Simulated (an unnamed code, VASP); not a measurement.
# One calculation of C, two programs

```
C
1.0
     3.46573    0.00341    0.04340
    -0.61252    2.49336   -0.09302
    -1.94323   -1.02089    3.20749
C
2
Direct
  0.12486 0.03072 0.10127
  0.12478 0.53039 0.10125
```

Alike in both runs: functional PBE; k mesh 6 × 8 × 4; occupations gaussian, width 0.1 eV; no spin polarisation.

The unnamed code relaxed the structure, and its values are those at the end. VASP's run is a single point on that final structure, the one shown.

|  | VASP | unnamed code |
| --- | --- | --- |
| version | VASP 6.6.1 | unnamed code |
| potentials or method | VASP PAW PBE potentials, release 64 (C) | scalar-relativistic, plane waves, PAW |
| plane-wave cutoff (eV) | 520 | 420 |
| valence electrons in the cell | 8 | 8 |

|  | VASP | unnamed code | unnamed code less VASP |
| --- | --- | --- | --- |
| gap on the k mesh at the Fermi level (eV) | none | none | - |
| pressure (GPa) | -0.1 | 0.1 | +0.16 |
| rms of the force components (eV/Å) | 0.010 | 0.010 | -0.0003 |

A gap of «none» marks a metal or a gap that the smearing closes. The functional is the same, so the differences come from potentials, cutoffs and numerics.

The k mesh is coarse, so the values compare programs but aren't converged.
